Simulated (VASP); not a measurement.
MgSe (v.bh), 2 atoms in the cell. Symmetry: F-43m, No. 216, cubic system. The conventional cell has a = 5.937 Å, b = 5.937 Å, c = 5.937 Å, α = 90.00°, β = 90.00°, γ = 90.00°. Within 3.4 Å of Mg (site symmetry -43m) lie 4 Se at 2.57 Å. Se (site symmetry -43m) has 4 Mg at 2.57 Å within 3.4 Å. 

* Program: VASP 6.6.1
* Task: single point
* Functional: PBEsol
* Potentials or basis: VASP PAW PBE potentials, release 64 (Mg, Se)
* Cutoff: 600 eV
* k mesh: 8 × 8 × 8
* Occupations: gaussian, width 0.02 eV
* Spin: no spin polarisation
* Dipole correction: no
* Further INCAR settings: ALGO = Normal; EDIFF = 1e-06; NBANDS = 11

Potentials or basis: VASP PAW PBE potentials, release 64 (Mg, Se).

Run with:

```console
$ cat potpaw_PBE.64/Mg/POTCAR potpaw_PBE.64/Se/POTCAR > POTCAR
$ mpirun -np 1 vasp_std > vasp.out
```

Hardware: 1 thread of Intel Xeon 6975P-C, on a shared host.

Question: Estimate the wall time of this run.

Answer: Wall time 24 s on 1 thread of Intel Xeon 6975P-C, on a shared host, peak memory 0.21 GiB. Counts: scf iterations 12, k points 29.
